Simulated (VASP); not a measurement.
# Ti3ZnCu3 (Pm-3m) in VASP: single point with PBE

Aim: the single point of Ti3ZnCu3 with PBE.

Program: VASP 6.6.1. These are calculated values, not measurements. Logs are shortened: lines on timing, memory, paths and dates and some standing lists are left out, and cuts for length are marked.

## 1. The cell of the first run

The structure is cubic, space group Pm-3m (No. 221). The conventional cell has a = 4.930 Å, b = 4.930 Å, c = 4.930 Å, α = 90.00°, β = 90.00°, γ = 90.00°. Ti (site symmetry 4/mmm) has 4 Cu at 2.47 Å within 3.3 Å. Within 3.3 Å of Zn (site symmetry m-3m) lie 6 Cu at 2.47 Å. Within 3.3 Å of Cu (site symmetry 4/mmm) lie 4 Ti at 2.47 Å and 2 Zn at 2.47 Å.

The cell was built from a structure type or drawn by symmetry, and may not be a known phase.

## 2. Single point, PBE

The input, INCAR:

```
SYSTEM = Ti3ZnCu3
  PREC = Accurate
  ENCUT = 520
  EDIFF = 1E-6
  ISMEAR = 0
  SIGMA = 0.1
  LREAL = .False.
  LASPH = .True.
  NELM = 100
  ALGO = Fast
  ISIF = 2
  LWAVE = .False.
  LCHARG = .False.
  GGA = PE
  NBANDS = 50
```

The input, KPOINTS:

```
Automatic mesh
0
Gamma
  8 8 8
  0 0 0
```

The input, POSCAR:

```
Ti3ZnCu3
1.0
    4.9304635496      0.0000000000      0.0000000000
    0.0000000000      4.9304635496      0.0000000000
    0.0000000000      0.0000000000      4.9304635496
Ti Zn Cu
3 1 3
Direct
    0.0000000000      0.5000000000      0.5000000000
    0.5000000000      0.0000000000      0.5000000000
    0.5000000000      0.5000000000      0.0000000000
    0.0000000000      0.0000000000      0.0000000000
    0.5000000000      0.0000000000      0.0000000000
    0.0000000000      0.5000000000      0.0000000000
    0.0000000000      0.0000000000      0.5000000000
```

Potentials or basis: VASP PAW PBE potentials, release 64 (Ti_sv, Zn, Cu).

Launch:

```sh
$ cat potpaw_PBE.64/Ti_sv/POTCAR potpaw_PBE.64/Zn/POTCAR potpaw_PBE.64/Cu/POTCAR > POTCAR
$ mpirun -np 1 vasp_std > vasp.out
```

OUTCAR:

```text
SYSTEM = Ti3ZnCu3
   PREC = Accurate
   ENCUT = 520
   EDIFF = 1E-6
   ISMEAR = 0
   LREAL = .False.
   LASPH = .True.
   NELM = 100
   ISIF = 2
   GGA = PE

 ion  position               nearest neighbor table
   1  0.000  0.500  0.500-   6 2.47   7 2.47   6 2.47   7 2.47
   2  0.500  0.000  0.500-   5 2.47   7 2.47   5 2.47   7 2.47
   3  0.500  0.500  0.000-   5 2.47   6 2.47   5 2.47   6 2.47
   4  0.000  0.000  0.000-   5 2.47   6 2.47   7 2.47   7 2.47   6 2.47   5 2.47
   5  0.500  0.000  0.000-   2 2.47   3 2.47   4 2.47   2 2.47   3 2.47   4 2.47
   6  0.000  0.500  0.000-   1 2.47   3 2.47   4 2.47   1 2.47   4 2.47   3 2.47
   7  0.000  0.000  0.500-   1 2.47   2 2.47   4 2.47   4 2.47   1 2.47   2 2.47

  LATTYP: Found a simple cubic cell.
 ALAT       =     4.9304635496

  Lattice vectors:

 A1 = (   4.9304635496,   0.0000000000,   0.0000000000)
 A2 = (   0.0000000000,   4.9304635496,   0.0000000000)
 A3 = (   0.0000000000,   0.0000000000,   4.9304635496)

Analysis of symmetry for initial positions (statically):
=====================================================================
 Subroutine PRICEL returns:
 Original cell was already a primitive cell.

 Routine SETGRP: Setting up the symmetry group for a
 simple cubic supercell.

 Subroutine GETGRP returns: Found 48 space group operations
 (whereof 48 operations were pure point group operations)
 out of a pool of 48 trial point group operations.

The static configuration has the point symmetry O_h .

Analysis of symmetry for dynamics (positions and initial velocities):
=====================================================================
 Subroutine PRICEL returns:
 Original cell was already a primitive cell.

 Routine SETGRP: Setting up the symmetry group for a
 simple cubic supercell.

 Subroutine GETGRP returns: Found 48 space group operations
 (whereof 48 operations were pure point group operations)
 out of a pool of 48 trial point group operations.

The dynamic configuration has the point symmetry O_h .

 Subroutine INISYM returns: Found 48 space group operations
 (whereof 48 operations are pure point group operations),
 and found     1 'primitive' translations

----------------------------------------------------------------------------------------

                                     Primitive cell

  volume of cell :     119.8570

  direct lattice vectors                    reciprocal lattice vectors
     4.930463550  0.000000000  0.000000000     0.202820686  0.000000000  0.000000000
     0.000000000  4.930463550  0.000000000     0.000000000  0.202820686  0.000000000
     0.000000000  0.000000000  4.930463550     0.000000000  0.000000000  0.202820686

  length of vectors
     4.930463550  4.930463550  4.930463550     0.202820686  0.202820686  0.202820686

  position of ions in fractional coordinates (direct lattice)
     0.000000000  0.500000000  0.500000000
     0.500000000  0.000000000  0.500000000
     0.500000000  0.500000000  0.000000000
     0.000000000  0.000000000  0.000000000
     0.500000000  0.000000000  0.000000000
     0.000000000  0.500000000  0.000000000
     0.000000000  0.000000000  0.500000000

  ion indices of the primitive-cell ions
   primitive index   ion index
                 1           1
                 2           2
                 3           3
                 4           4
                 5           5
                 6           6
                 7           7

----------------------------------------------------------------------------------------

 KPOINTS: Automatic mesh

Automatic generation of k-mesh.
 Grid dimensions read from file:
 generate k-points for:    8    8    8

 Generating k-lattice:

  Cartesian coordinates                     Fractional coordinates (reciprocal lattice)
     0.025352586  0.000000000  0.000000000     0.125000000  0.000000000  0.000000000
     0.000000000  0.025352586  0.000000000     0.000000000  0.125000000  0.000000000
     0.000000000  0.000000000  0.025352586     0.000000000  0.000000000  0.125000000

  Length of vectors
     0.025352586  0.025352586  0.025352586

  Shift w.r.t. Gamma in fractional coordinates (k-lattice)
     0.000000000  0.000000000  0.000000000

 Subroutine IBZKPT returns following result:
 ===========================================

 Found     35 irreducible k-points:

 Following reciprocal coordinates:
            Coordinates               Weight
  0.000000  0.000000  0.000000      1.000000
  0.125000  0.000000  0.000000      6.000000
  0.250000  0.000000  0.000000      6.000000
  0.375000  0.000000  0.000000      6.000000
  0.500000  0.000000  0.000000      3.000000
  0.125000  0.125000  0.000000     12.000000
[... 16 lines left out ...]
  0.375000  0.375000  0.125000     24.000000
  0.500000  0.375000  0.125000     24.000000
 [... further k-points ...]
   k-points           NKPTS =     35   k-points in BZ     NKDIM =     35   number of bands    NBANDS=     50
   number of dos      NEDOS =    301   number of ions     NIONS =      7
   total plane-waves  NPLWV =  64000
   dimension x,y,z NGX =    40 NGY =   40 NGZ =   40
   dimension x,y,z NGXF=    80 NGYF=   80 NGZF=   80
   ions per type =               3   1   3
   NGX,Y,Z   is equivalent  to a cutoff of  13.49, 13.49, 13.49 a.u.
   NGXF,Y,Z  is equivalent  to a cutoff of  26.97, 26.97, 26.97 a.u.
 SYSTEM =  Ti3ZnCu3
   PREC   = accura    normal or accurate (medium, high low for compatibility)
   ISTART =      0    job   : 0-new  1-cont  2-samecut
   ICHARG =      2    charge: 1-file 2-atom 10-const
   ISPIN  =      1    spin polarized calculation?
   LNONCOLLINEAR =      F non collinear calculations
   LSORBIT =      F    spin-orbit coupling
   LASPH  =      T    aspherical Exc in radial PAW
   ENCUT  =  520.0 eV  38.22 Ry    6.18 a.u.   9.17  9.17  9.17*2*pi/ulx,y,z
   NELM   =    100;   NELMIN=  2; NELMDL= -5     # of ELM steps
   EDIFF  = 0.1E-05   stopping-criterion for ELM
   LREAL  =      F    real-space projection
   EDIFFG = 0.1E-04   stopping-criterion for IOM
   NSW    =      0    number of steps for IOM
   IBRION =     -1    ionic relax: 0-MD 1-quasi-New 2-CG
   NFREE  =      0    steps in history (QN), initial steepest desc. (CG)
   ISIF   =      2    stress and relaxation
   ISYM   =      2    0-nonsym 1-usesym 2-fastsym
   POTIM  = 0.5000    time-step for ionic-motion
   TEBEG  =    0.0;   TEEND  =   0.0 temperature during run
   PSTRESS=    0.0 pullay stress
   NELECT =      81.0000    total number of electrons
   NUPDOWN=      -1.0000    fix difference up-down
   EMIN   =  10.00;   EMAX   =-10.00  energy-range for DOS
   EFERMI =   0.00;   METHOD = LEGACY
   ISMEAR =     0;   SIGMA  =   0.10  broadening in eV -4-tet -1-fermi 0-gaus
   EFERMI_NEDOS =   21; number of points for ismear=-14 and -15
   IALGO  =     68    algorithm
   IMIX   =      4    mixing-type and parameters
     AMIX     =   0.40;   BMIX     =  1.00
     AMIX_MAG =   1.60;   BMIX_MAG =  1.00
  volume/ion in A,a.u.               =      17.12       115.55
  Fermi-wavevector in a.u.,A,eV,Ry     =   1.436643  2.714861 28.081637  2.063942
  Thomas-Fermi vector in A             =   2.555808
   LORBIT       =      0    0 simple, 1 ext, 2 COOP (PROOUT), +10 PAW based schemes
   GGA     = PE    functional components
   LHFCALC =     F    Hartree Fock is set to
   AEXX    =    0.0000 exact exchange contribution
   IVDW    =     0    specifies the selected vdW correction
   LEPSILON=     F    determine dielectric tensor
   LRPA    =     F    only Hartree local field effects (RPA)
 non-spin polarized calculation
 RMM-DIIS sequential band-by-band and
 Gauss-broadening in eV      SIGMA  =   0.10
  energy-cutoff  :      520.00
  volume of cell :      119.86
 maximum number of plane-waves:      3248
 NGX is ok and might be reduce to    40
   NGX = 19   NGY = 19   NGZ = 19

 number of electron      81.0000021 magnetization

 Free energy of the ion-electron system (eV)
  ---------------------------------------------------
  ext. energy  EPLUGINS =         0.00000000
  ---------------------------------------------------
  free energy    TOTEN  =       -31.86896123 eV

  energy without entropy =      -31.82199815  energy(sigma->0) =      -31.84547969

 E-fermi :   5.9404     XC(G=0): -11.0492

 val. band max:        5.9343655885   @ k =   0.3750   0.3750   0.0000
 cond. band min:       5.9411289989   @ k =   0.3750   0.3750   0.2500
 fundamental gap:      0.0067634104
 Fermi energy:         5.9403938026

 k-point     1 :       0.0000    0.0000    0.0000
  band No.  band energies     occupation
      1     -51.3986      2.00000
      2     -51.3870      2.00000
      3     -51.3870      2.00000
      4     -27.7426      2.00000
      5     -27.7426      2.00000
      6     -27.7426      2.00000
[... 42 lines left out ...]
     49       7.9529      0.00000
     50      10.6241      0.00000

 k-point     2 :       0.1250    0.0000    0.0000
  band No.  band energies     occupation
      1     -51.3981      2.00000
      2     -51.3874      2.00000
      3     -51.3869      2.00000
      4     -27.7420      2.00000
      5     -27.7420      2.00000
      6     -27.7415      2.00000
[... 42 lines left out ...]
     49       7.8538      0.00000
     50       8.8149      0.00000

 k-point     3 :       0.2500    0.0000    0.0000
  band No.  band energies     occupation
      1     -51.3969      2.00000
      2     -51.3884      2.00000
      3     -51.3868      2.00000
      4     -27.7405      2.00000
      5     -27.7405      2.00000
      6     -27.7388      2.00000
[... 1102 lines left out ...]
     49       7.4325      0.00000
     50       8.0364      0.00000

 k-point    24 :       0.5000    0.3750    0.1250
  band No.  band energies     occupation
      1     -51.3917      2.00000
      2     -51.3905      2.00000
      3     -51.3890      2.00000
      4     -27.7685      2.00000
      5     -27.7281      2.00000
      6     -27.7081      2.00000
[... 42 lines left out ...]
     49       7.3917      0.00000
     50       8.0121      0.00000

 [... further k-points ...]

------------------------ aborting loop because EDIFF is reached ----------------------------------------

  FORCE on cell =-STRESS in cart. coord.  units (eV):
  Direction    XX          YY          ZZ          XY          YZ          ZX
  --------------------------------------------------------------------------------------
  -------------------------------------------------------------------------------------
  Total        0.1323383      0.1323383      0.1323383      0.0000000      0.0000000     -0.0000000
  in kB        1.7690210      1.7690210      1.7690210      0.0000000      0.0000000     -0.0000000
  external PRESSURE =       1.7690210 kB  Pullay stress =       0.0000000 kB

 VOLUME and BASIS-vectors are now :
 -----------------------------------------------------------------------------
  energy-cutoff  :      520.00
  volume of cell :      119.86
      direct lattice vectors                 reciprocal lattice vectors
     4.930463550  0.000000000  0.000000000     0.202820686  0.000000000  0.000000000
     0.000000000  4.930463550  0.000000000     0.000000000  0.202820686  0.000000000
     0.000000000  0.000000000  4.930463550     0.000000000  0.000000000  0.202820686

 POSITION                                       TOTAL-FORCE (eV/Angst)
 -----------------------------------------------------------------------------------
      0.00000      2.46523      2.46523         0.000000      0.000000      0.000000
      2.46523      0.00000      2.46523         0.000000      0.000000      0.000000
      2.46523      2.46523      0.00000         0.000000      0.000000      0.000000
      0.00000      0.00000      0.00000         0.000000      0.000000      0.000000
      2.46523      0.00000      0.00000         0.000000      0.000000      0.000000
      0.00000      2.46523      0.00000         0.000000      0.000000      0.000000
      0.00000      0.00000      2.46523         0.000000      0.000000      0.000000
 -----------------------------------------------------------------------------------
    total drift:                                0.000000      0.000000     -0.000000

  FREE ENERGIE OF THE ION-ELECTRON SYSTEM (eV)
  ---------------------------------------------------
  free  energy   TOTEN  =       -31.8689612340 eV

  energy  without entropy=      -31.8219981534  energy(sigma->0) =      -31.84547969
```

Wall time 18 min (1 thread of AMD EPYC 7R43 (Zen 3), shared host); peak memory 0.34 GiB.

What came out:

```yaml
Free_energy: -31.8690 eV
Pressure: 0.2 GPa
Band_gap_on_the_k_mesh: zero (an odd number of electrons rules out a gap without spin polarisation)
```
